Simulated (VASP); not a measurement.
The system is Si3Sn2.

```xyz
10
Lattice="3.0715 0.0000 0.0000 -1.5357 2.6600 0.0000 0.0000 0.0000 24.9032" Properties=species:S:1:pos:R:3 pbc="T T T"
Si    1.5357    0.8867   18.6774
Si    1.5357    0.8867    3.7355
Si    1.5357    0.8867    8.7161
Si    0.0000    1.7733   16.1871
Si    0.0000    1.7733   21.1678
Si    0.0000    1.7733    6.2258
Sn    1.5357    0.8867   23.6581
Sn    1.5357    0.8867   13.6968
Sn    0.0000    1.7733    1.2452
Sn    0.0000    1.7733   11.2065
```

* Program: VASP 6.6.1
* Task: relaxation of cell and atoms
* Functional: PBE
* Potentials or basis: VASP PAW PBE potentials, release 64 (Si, Sn_d)
* Cutoff: 600 eV
* k mesh: 6 × 6 × 1
* Occupations: gaussian, width 0.1 eV
* Spin: no spin polarisation

At the start: pressure 2.1 GPa; volume 20.35 Å³/atom.

**Question.** How do energy, volume and symmetry change on relaxing?

**Answer.** Over 17 steps the energy falls by 415.0 meV/atom and the volume is 21.43 Å³/atom (+5.3 %); space group P6_3/mmc (No. 194, to 0.1 Å) before and after.

Step by step:
```csv
step,energy change (eV),largest force (eV/Å),pressure (GPa),volume (Å³)
1,0.0000,1.6253,2.14,203.46
2,-0.9098,1.0987,-1.64,211.39
3,-1.1895,0.9166,-3.08,217.16
4,-1.4953,1.1568,-5.07,228.35
5,-2.2262,1.3105,-2.06,215.96
6,-2.5643,1.4176,12.20,185.23
7,-2.9369,1.5763,5.49,194.75
8,-3.2513,1.1986,6.77,194.54
9,-2.8684,1.6634,11.64,192.53
10,-3.5970,0.4590,7.83,194.02
11,-4.0763,0.2827,2.18,207.49
12,-4.1401,0.1405,-0.18,214.94
13,-4.1400,0.1329,-0.31,215.37
14,-4.1429,0.0855,-0.24,215.23
15,-4.1456,0.0304,-0.05,214.92
16,-4.1482,0.0098,0.03,214.65
17,-4.1495,0.0286,0.12,214.34
```

Final structure:
```
Si Sn
1.0
     3.60201    0.00000    0.00000
    -1.80100    3.11943    0.00000
     0.00000    0.00000   19.07580
Si Sn
6 4
Direct
  0.66667 0.33333 0.75000
  0.66667 0.33333 0.17676
  0.66667 0.33333 0.32324
  0.33333 0.66667 0.67676
  0.33333 0.66667 0.82324
  0.33333 0.66667 0.25000
  0.66667 0.33333 0.93180
  0.66667 0.33333 0.56820
  0.33333 0.66667 0.06820
  0.33333 0.66667 0.43180
```

Caveat: the k points lie up to 0.34 Å⁻¹ apart in the final cell, too coarse for converged energies and pressures of a metal; a cell axis changed by over 15 % at a fixed basis, so the end point is rough.

The PBE cell relaxation behind this (10 atoms in its input) took 15 min of wall time on one MPI rank of Intel Xeon 6975P-C (Granite Rapids). The command was `mpirun -np 1 vasp_std > vasp.out`. The host was shared with other jobs, which can slow a run.
